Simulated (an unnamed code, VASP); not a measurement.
**Os: VASP beside the unnamed code**

```
CELL_PARAMETERS angstrom
-1.36905 1.36905 1.91267
1.36905 -1.36905 1.91267
1.36905 1.36905 -1.91267
ATOMIC_POSITIONS crystal
Os 0.50000 0.50000 0.00000
```

Alike in both runs: task relaxation of cell and atoms; functional PBE; k mesh 28 × 28 × 28; occupations gaussian, width 0.1 eV; no spin polarisation.

```csv
,VASP,unnamed code
version,VASP 6.6.1,unnamed code
potentials or method,"VASP PAW PBE potentials, release 64 (Os)","scalar-relativistic, plane waves, PAW"
plane-wave cutoff (eV),600,420
valence electrons in the cell,8,16
```

|  | VASP | unnamed code | unnamed code less VASP |
| --- | --- | --- | --- |
| gap on the k mesh at the Fermi level, each at its own relaxed structure (eV) | none | none | - |
| relaxed volume (Å³/atom) | 14.33 | 14.33 | -0.001 |
| relaxed length of the cell vector where the two differ most in proportion (Å) | 2.726 | 2.726 | 0.0000 |

A gap of «none» marks a metal or a gap that the smearing closes. VASP's potentials hold 8 valence electrons a cell and the unnamed code's 16, so a difference there can come from the potentials and not from the codes.

Spin-orbit coupling is off throughout.
